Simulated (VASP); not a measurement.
# GaP (F-43m) in VASP: notebook

The runs below take GaP through single point, relaxation of cell and atoms, with PBE.

Program: VASP 6.6.1. These are calculated values, not measurements. Logs are shortened: lines on timing, memory, paths and dates and some standing lists are left out, and cuts for length are marked.

## Step 1: The cell of the first run

Symmetry: F-43m, No. 216, cubic system. The conventional cell has a = 5.506 Å, b = 5.506 Å, c = 5.506 Å, α = 90.00°, β = 90.00°, γ = 90.00°. Ga (site symmetry -43m) has 4 P at 2.38 Å within 3.1 Å. Within 3.1 Å of P (site symmetry -43m) lie 4 Ga at 2.38 Å.

## Step 2: Single point, PBE

The input, INCAR:

```
  PREC = Accurate
  ENCUT = 500
  EDIFF = 1E-6
  ISMEAR = 0
  SIGMA = 0.02
  LREAL = F
  LASPH = T
  NELM = 120
  ALGO = Normal
  ISIF = 2
  LWAVE = F
  LCHARG = T
  GGA = PE
  LELF = T
  LVHAR = T
  NBANDS = 16
  GGA_COMPAT = F
```

The input, KPOINTS:

```
regular mesh
0
Gamma
  8 8 8
```

The input, POSCAR:

```
GaP
1.0
    0.0000000000      2.7529841052      2.7529841052
    2.7529841052      0.0000000000      2.7529841052
    2.7529841052      2.7529841052      0.0000000000
Ga P
1 1
Direct
    0.0000000000      0.0000000000      0.0000000000
    0.2500000000      0.2500000000      0.2500000000
```

Potentials or basis: VASP PAW PBE potentials, release 64 (Ga_d, P).

Run with:

```
$ cat potpaw_PBE.64/Ga_d/POTCAR potpaw_PBE.64/P/POTCAR > POTCAR
$ mpirun -np 1 vasp_std > vasp.out
```

OUTCAR:

```text
PREC = Accurate
   ENCUT = 500
   EDIFF = 1E-6
   ISMEAR = 0
   LREAL = F
   LASPH = T
   NELM = 120
   ISIF = 2
   GGA = PE

 ion  position               nearest neighbor table
   1  0.000  0.000  0.000-   2 2.38   2 2.38   2 2.38   2 2.38
   2  0.250  0.250  0.250-   1 2.38   1 2.38   1 2.38   1 2.38

  LATTYP: Found a face centered cubic cell.
 ALAT       =     5.5059682104

  Lattice vectors:

 A1 = (   0.0000000000,   2.7529841052,   2.7529841052)
 A2 = (   2.7529841052,   0.0000000000,   2.7529841052)
 A3 = (   2.7529841052,   2.7529841052,   0.0000000000)

Analysis of symmetry for initial positions (statically):
=====================================================================
 Subroutine PRICEL returns:
 Original cell was already a primitive cell.

 Routine SETGRP: Setting up the symmetry group for a
 face centered cubic supercell.

 Subroutine GETGRP returns: Found 24 space group operations
 (whereof 24 operations were pure point group operations)
 out of a pool of 48 trial point group operations.

The static configuration has the point symmetry T_d .

Analysis of symmetry for dynamics (positions and initial velocities):
=====================================================================
 Subroutine PRICEL returns:
 Original cell was already a primitive cell.

 Routine SETGRP: Setting up the symmetry group for a
 face centered cubic supercell.

 Subroutine GETGRP returns: Found 24 space group operations
 (whereof 24 operations were pure point group operations)
 out of a pool of 48 trial point group operations.

The dynamic configuration has the point symmetry T_d .

 Subroutine INISYM returns: Found 24 space group operations
 (whereof 24 operations are pure point group operations),
 and found     1 'primitive' translations

----------------------------------------------------------------------------------------

                                     Primitive cell

  volume of cell :      41.7293

  direct lattice vectors                    reciprocal lattice vectors
     0.000000000  2.752984105  2.752984105    -0.181621099  0.181621099  0.181621099
     2.752984105  0.000000000  2.752984105     0.181621099 -0.181621099  0.181621099
     2.752984105  2.752984105  0.000000000     0.181621099  0.181621099 -0.181621099

  length of vectors
     3.893307459  3.893307459  3.893307459     0.314576972  0.314576972  0.314576972

  position of ions in fractional coordinates (direct lattice)
     0.000000000  0.000000000  0.000000000
     0.250000000  0.250000000  0.250000000

  ion indices of the primitive-cell ions
   primitive index   ion index
                 1           1
                 2           2

----------------------------------------------------------------------------------------

 KPOINTS: regular mesh

Automatic generation of k-mesh.
 Grid dimensions read from file:
 generate k-points for:    8    8    8

 Generating k-lattice:

  Cartesian coordinates                     Fractional coordinates (reciprocal lattice)
    -0.022702637  0.022702637  0.022702637     0.125000000  0.000000000  0.000000000
     0.022702637 -0.022702637  0.022702637     0.000000000  0.125000000  0.000000000
     0.022702637  0.022702637 -0.022702637     0.000000000  0.000000000  0.125000000

  Length of vectors
     0.039322122  0.039322122  0.039322122

  Shift w.r.t. Gamma in fractional coordinates (k-lattice)
     0.000000000  0.000000000  0.000000000

 Subroutine IBZKPT returns following result:
 ===========================================

 Found     29 irreducible k-points:

 Following reciprocal coordinates:
            Coordinates               Weight
  0.000000  0.000000  0.000000      1.000000
  0.125000  0.000000  0.000000      8.000000
  0.250000  0.000000  0.000000      8.000000
  0.375000  0.000000  0.000000      8.000000
  0.500000  0.000000  0.000000      4.000000
  0.125000  0.125000  0.000000      6.000000
[... 16 lines left out ...]
  0.500000  0.250000  0.125000     48.000000
 -0.375000  0.250000  0.125000     24.000000
 [... further k-points ...]
   k-points           NKPTS =     29   k-points in BZ     NKDIM =     29   number of bands    NBANDS=     16
   number of dos      NEDOS =    301   number of ions     NIONS =      2
   total plane-waves  NPLWV =  21952
   dimension x,y,z NGX =    28 NGY =   28 NGZ =   28
   dimension x,y,z NGXF=    56 NGYF=   56 NGZF=   56
   ions per type =               1   1
   NGX,Y,Z   is equivalent  to a cutoff of  11.96, 11.96, 11.96 a.u.
   NGXF,Y,Z  is equivalent  to a cutoff of  23.91, 23.91, 23.91 a.u.
 SYSTEM =  unknown system
   PREC   = accura    normal or accurate (medium, high low for compatibility)
   ISTART =      0    job   : 0-new  1-cont  2-samecut
   ICHARG =      2    charge: 1-file 2-atom 10-const
   ISPIN  =      1    spin polarized calculation?
   LNONCOLLINEAR =      F non collinear calculations
   LSORBIT =      F    spin-orbit coupling
   LASPH  =      T    aspherical Exc in radial PAW
   ENCUT  =  500.0 eV  36.75 Ry    6.06 a.u.   7.10  7.10  7.10*2*pi/ulx,y,z
   NELM   =    120;   NELMIN=  2; NELMDL= -5     # of ELM steps
   EDIFF  = 0.1E-05   stopping-criterion for ELM
   LREAL  =      F    real-space projection
   EDIFFG = 0.1E-04   stopping-criterion for IOM
   NSW    =      0    number of steps for IOM
   IBRION =     -1    ionic relax: 0-MD 1-quasi-New 2-CG
   NFREE  =      0    steps in history (QN), initial steepest desc. (CG)
   ISIF   =      2    stress and relaxation
   ISYM   =      2    0-nonsym 1-usesym 2-fastsym
   POTIM  = 0.5000    time-step for ionic-motion
   TEBEG  =    0.0;   TEEND  =   0.0 temperature during run
   PSTRESS=    0.0 pullay stress
   NELECT =      18.0000    total number of electrons
   NUPDOWN=      -1.0000    fix difference up-down
   EMIN   =  10.00;   EMAX   =-10.00  energy-range for DOS
   EFERMI =   0.00;   METHOD = LEGACY
   ISMEAR =     0;   SIGMA  =   0.02  broadening in eV -4-tet -1-fermi 0-gaus
   EFERMI_NEDOS =   21; number of points for ismear=-14 and -15
   IALGO  =     38    algorithm
   IMIX   =      4    mixing-type and parameters
     AMIX     =   0.40;   BMIX     =  1.00
     AMIX_MAG =   1.60;   BMIX_MAG =  1.00
  volume/ion in A,a.u.               =      20.86       140.80
  Fermi-wavevector in a.u.,A,eV,Ry     =   1.236949  2.337496 20.817513  1.530044
  Thomas-Fermi vector in A             =   2.371537
   LORBIT       =      0    0 simple, 1 ext, 2 COOP (PROOUT), +10 PAW based schemes
   GGA     = PE    functional components
   LHFCALC =     F    Hartree Fock is set to
   AEXX    =    0.0000 exact exchange contribution
   IVDW    =     0    specifies the selected vdW correction
   LEPSILON=     F    determine dielectric tensor
   LRPA    =     F    only Hartree local field effects (RPA)
 non-spin polarized calculation
 Gauss-broadening in eV      SIGMA  =   0.02
  energy-cutoff  :      500.00
  volume of cell :       41.73
 maximum number of plane-waves:      1068
   NGX = 15   NGY = 15   NGZ = 15

 number of electron      18.0000009 magnetization

 Free energy of the ion-electron system (eV)
  ---------------------------------------------------
  ext. energy  EPLUGINS =         0.00000000
  ---------------------------------------------------
  free energy    TOTEN  =        -9.12545981 eV

  energy without entropy =       -9.12545981  energy(sigma->0) =       -9.12545981

 E-fermi :   4.5071     XC(G=0):  -9.6953

 val. band max:        4.3472016007   @ k =   0.0000   0.0000   0.0000
 cond. band min:       5.9232282489   @ k =   0.0000   0.0000   0.0000
 fundamental gap:      1.5760266482
 Fermi energy:         4.5071493636

 k-point     1 :       0.0000    0.0000    0.0000
  band No.  band energies     occupation
      1     -10.1558      2.00000
      2     -10.1558      2.00000
      3     -10.1558      2.00000
      4     -10.0651      2.00000
      5     -10.0651      2.00000
      6      -7.9203      2.00000
[... 8 lines left out ...]
     15      14.0921      0.00000
     16      14.0921      0.00000

 k-point     2 :       0.1250    0.0000    0.0000
  band No.  band energies     occupation
      1     -10.1676      2.00000
      2     -10.1516      2.00000
      3     -10.1516      2.00000
      4     -10.0651      2.00000
      5     -10.0651      2.00000
      6      -7.7260      2.00000
[... 8 lines left out ...]
     15      13.4865      0.00000
     16      13.9052      0.00000

 k-point     3 :       0.2500    0.0000    0.0000
  band No.  band energies     occupation
      1     -10.1940      2.00000
      2     -10.1425      2.00000
      3     -10.1425      2.00000
      4     -10.0639      2.00000
      5     -10.0639      2.00000
      6      -7.1757      2.00000
[... 8 lines left out ...]
     15      13.3024      0.00000
     16      14.1925      0.00000

 k-point     4 :       0.3750    0.0000    0.0000
  band No.  band energies     occupation
      1     -10.2182      2.00000
      2     -10.1355      2.00000
      3     -10.1355      2.00000
      4     -10.0606      2.00000
      5     -10.0606      2.00000
      6      -6.4129      2.00000
[... 8 lines left out ...]
     15      14.4577      0.00000
     16      14.4578      0.00000

 k-point     5 :       0.5000    0.0000    0.0000
  band No.  band energies     occupation
      1     -10.2277      2.00000
      2     -10.1333      2.00000
      3     -10.1333      2.00000
      4     -10.0584      2.00000
      5     -10.0584      2.00000
      6      -5.9524      2.00000
[... 8 lines left out ...]
     15      15.9358      0.00000
     16      15.9358      0.00000

 k-point     6 :       0.1250    0.1250    0.0000
  band No.  band energies     occupation
      1     -10.1755      2.00000
      2     -10.1475      2.00000
      3     -10.1475      2.00000
      4     -10.0687      2.00000
      5     -10.0622      2.00000
      6      -7.6613      2.00000
[... 8 lines left out ...]
     15      14.2590      0.00000
     16      14.3333      0.00000

 k-point     7 :       0.2500    0.1250    0.0000
  band No.  band energies     occupation
      1     -10.1965      2.00000
      2     -10.1398      2.00000
      3     -10.1380      2.00000
      4     -10.0714      2.00000
      5     -10.0595      2.00000
      6      -7.2281      2.00000
[... 8 lines left out ...]
     15      14.3289      0.00000
     16      15.3416      0.00000

 k-point     8 :       0.3750    0.1250    0.0000
  band No.  band energies     occupation
      1     -10.2176      2.00000
      2     -10.1338      2.00000
      3     -10.1301      2.00000
      4     -10.0698      2.00000
      5     -10.0570      2.00000
      6      -6.5180      2.00000
[... 8 lines left out ...]
     15      15.0836      0.00000
     16      15.1565      0.00000

 k-point     9 :       0.5000    0.1250    0.0000
  band No.  band energies     occupation
      1     -10.2291      2.00000
      2     -10.1312      2.00000
      3     -10.1274      2.00000
      4     -10.0645      2.00000
      5     -10.0573      2.00000
      6      -5.8747      2.00000
[... 8 lines left out ...]
     15      15.9372      0.00000
     16      16.1156      0.00000
[... 172 lines left out ...]
 k-point    19 :       0.5000    0.3750    0.0000
  band No.  band energies     occupation
      1     -10.2545      2.00000
      2     -10.1053      2.00000
      3     -10.1015      2.00000
      4     -10.0903      2.00000
      5     -10.0484      2.00000
      6      -5.2952      2.00000
[... 8 lines left out ...]
     15      16.2689      0.00000
     16      17.3583      0.00000

 k-point    20 :      -0.3750    0.3750    0.0000
  band No.  band energies     occupation
      1     -10.2471      2.00000
      2     -10.1142      2.00000
      3     -10.1051      2.00000
      4     -10.0820      2.00000
      5     -10.0540      2.00000
      6      -5.1311      2.00000
[... 8 lines left out ...]
     15      14.6962      0.00000
     16      18.7625      0.00000

 k-point    21 :       0.5000    0.5000    0.0000
  band No.  band energies     occupation
      1     -10.2618      2.00000
      2     -10.0970      2.00000
      3     -10.0970      2.00000
      4     -10.0965      2.00000
      5     -10.0455      2.00000
      6      -5.0938      2.00000
[... 8 lines left out ...]
     15      16.6773      0.00000
     16      17.2118      0.00000

 k-point    22 :       0.3750    0.2500    0.1250
  band No.  band energies     occupation
      1     -10.2152      2.00000
      2     -10.1317      2.00000
      3     -10.1281      2.00000
      4     -10.0745      2.00000
      5     -10.0569      2.00000
      6      -6.7070      2.00000
[... 8 lines left out ...]
     15      15.3489      0.00000
     16      16.5750      0.00000

 k-point    23 :       0.5000    0.2500    0.1250
  band No.  band energies     occupation
      1     -10.2291      2.00000
      2     -10.1283      2.00000
      3     -10.1199      2.00000
      4     -10.0726      2.00000
      5     -10.0570      2.00000
      6      -5.9899      2.00000
[... 8 lines left out ...]
     15      15.7261      0.00000
     16      17.0438      0.00000

 k-point    24 :      -0.3750    0.2500    0.1250
  band No.  band energies     occupation
      1     -10.2342      2.00000
      2     -10.1278      2.00000
      3     -10.1169      2.00000
      4     -10.0695      2.00000
      5     -10.0584      2.00000
      6      -5.5638      2.00000
[... 8 lines left out ...]
     15      16.2404      0.00000
     16      16.6814      0.00000

 [... further k-points ...]

------------------------ aborting loop because EDIFF is reached ----------------------------------------

  FORCE on cell =-STRESS in cart. coord.  units (eV):
  Direction    XX          YY          ZZ          XY          YZ          ZX
  --------------------------------------------------------------------------------------
  -------------------------------------------------------------------------------------
  Total       -0.0190795     -0.0190795     -0.0190795     -0.0000000     -0.0000000      0.0000000
  in kB       -0.7325471     -0.7325471     -0.7325471     -0.0000000     -0.0000000      0.0000000
  external PRESSURE =      -0.7325471 kB  Pullay stress =       0.0000000 kB

 VOLUME and BASIS-vectors are now :
 -----------------------------------------------------------------------------
  energy-cutoff  :      500.00
  volume of cell :       41.73
      direct lattice vectors                 reciprocal lattice vectors
     0.000000000  2.752984105  2.752984105    -0.181621099  0.181621099  0.181621099
     2.752984105  0.000000000  2.752984105     0.181621099 -0.181621099  0.181621099
     2.752984105  2.752984105  0.000000000     0.181621099  0.181621099 -0.181621099

 POSITION                                       TOTAL-FORCE (eV/Angst)
 -----------------------------------------------------------------------------------
      0.00000      0.00000      0.00000         0.000000      0.000000      0.000000
      1.37649      1.37649      1.37649        -0.000000     -0.000000     -0.000000
 -----------------------------------------------------------------------------------
    total drift:                                0.000001      0.000001      0.000001

  FREE ENERGIE OF THE ION-ELECTRON SYSTEM (eV)
  ---------------------------------------------------
  free  energy   TOTEN  =        -9.1254598133 eV

  energy  without entropy=       -9.1254598133  energy(sigma->0) =       -9.12545981
```

Run time: 19 s. Hardware: 1 thread of Intel Xeon (Emerald Rapids), shared host; peak memory 0.16 GiB.

Results:

```yaml
Free_energy: -9.1255 eV
Pressure: -0.1 GPa
Band_gap_on_the_k_mesh: 1.58 eV
```

A k mesh can miss the band edges.

[end of part 1 of 2]
